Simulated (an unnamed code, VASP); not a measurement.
**Two plane-wave programs on AlInAsP3**

```
CELL_PARAMETERS angstrom
4.86090 0.00000 0.00000
-2.43045 4.20966 0.00000
0.00000 0.00000 7.01789
ATOMIC_POSITIONS crystal
Al 0.00000 0.00000 0.00000
In 0.33333 0.66667 0.00000
P 0.66667 0.33333 0.65411
P 0.66667 0.33333 0.34589
P 0.33333 0.66667 0.50000
As 0.66667 0.33333 0.00000
```

Alike in both runs: functional PBE; k mesh 6 × 6 × 4; occupations gaussian, width 0.1 eV; no spin polarisation.

The unnamed code relaxed the structure, and its values are those at the end. VASP's run is a single point on that final structure, the one shown.

|  | VASP | unnamed code |
| --- | --- | --- |
| version | VASP 6.6.1 | unnamed code |
| potentials or method | VASP PAW PBE potentials, release 64 (Al, In_d, P, As) | scalar-relativistic, plane waves, PAW |
| plane-wave cutoff (eV) | 500 | 420 |
| valence electrons in the cell | 36 | 46 |

|  | VASP | unnamed code | unnamed code less VASP |
| --- | --- | --- | --- |
| gap on the k mesh at the Fermi level (eV) | none | none | - |
| pressure (GPa) | 0.0 | 0.0 | -0.01 |
| rms of the force components (eV/Å) | 0.013 | 0.000 | -0.0132 |

A gap of «none» marks a metal or a gap that the smearing closes. With one functional, cell and mesh, what is left measures potentials, basis and numerics. VASP's potentials hold 36 valence electrons a cell and the unnamed code's 46, so a difference there can come from the potentials and not from the codes.

Time and hardware:

- unnamed code: 153 s of wall time on 1 thread of an Intel Xeon at 2.5 GHz (Skylake/Cascade Lake), started by `dft run input.yaml --threads 1 --pin off --max-ram 2560MiB --backend cpu --events-out ev --progress --plain --runs-dir out`.

Each time is that of a single run on a shared host, so it is rough. The unnamed code's time covers its whole relaxation, of 8 steps. The unnamed code was a development build. These times show the scale of the cost.
